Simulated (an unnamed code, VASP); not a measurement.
PbSe in VASP and in the unnamed code

```
CELL_PARAMETERS angstrom
4.37473 0.00000 0.00000
-0.05325 6.21143 0.00000
-0.06045 -0.04020 8.76450
ATOMIC_POSITIONS crystal
Pb 0.36514 0.51577 0.06430
Pb 0.36708 0.51401 0.55333
Pb 0.87173 0.01972 0.32027
Pb 0.86326 0.01259 0.79786
Se 0.88348 0.48007 0.30655
Se 0.88557 0.48558 0.82322
Se 0.38431 0.99056 0.57839
Se 0.37944 0.98171 0.05607
```

Change from the starting cell: the structure that the rattled cell fell into.

Alike in both runs: task single point; functional PBE; k mesh 4 × 4 × 2; occupations gaussian, width 0.1 eV; no spin polarisation.

|  | VASP | unnamed code |
| --- | --- | --- |
| version | VASP 6.6.1 | unnamed code |
| potentials or method | VASP PAW PBE potentials, release 64 (Pb_d, Se) | scalar-relativistic, plane waves, PAW |
| plane-wave cutoff (eV) | 520 | 420 |
| valence electrons in the cell | 80 | 120 |

VASP gave:

* gap on the k mesh at the Fermi level (eV): 0.48
* least direct gap on the mesh (eV): 0.48
* pressure (GPa): 1.2
* traceless stress, the component that is largest in VASP (GPa): 0.68
* rms of the force components (eV/Å): 0.329

Problem. Estimate the unnamed code's values.

Solution. gap on the k mesh at the Fermi level (eV): 0.47; least direct gap on the mesh (eV): 0.47; pressure (GPa): 1.3; traceless stress, the component that is largest in VASP (GPa): 0.68; rms of the force components (eV/Å): 0.328.

Atom by atom the forces differ by 0.003 eV/Å (rms over components). The functional is the same, so the differences come from potentials, cutoffs and numerics. VASP's potentials hold 80 valence electrons a cell and the unnamed code's 120, so a difference there can come from the potentials and not from the codes.

Neither program's run includes spin-orbit coupling.

Time and hardware:

|  | VASP | unnamed code |
| --- | --- | --- |
| wall time | not given | 21 s |
| run on | 1 core | 1 thread |
| processor | AMD EPYC 9R45 (Zen 5) | Arm Neoverse V2 |
| launch command | `mpirun -np 1 vasp_std > vasp.out` | `dft run input.yaml --threads 1 --pin off --max-ram 2560MiB --backend cpu --events-out ev --progress --plain --runs-dir out` |

Each run was timed once on a shared host, so it is rough. A time includes anything else that the run computed. The unnamed code was a development build. These times show the scale of the cost.
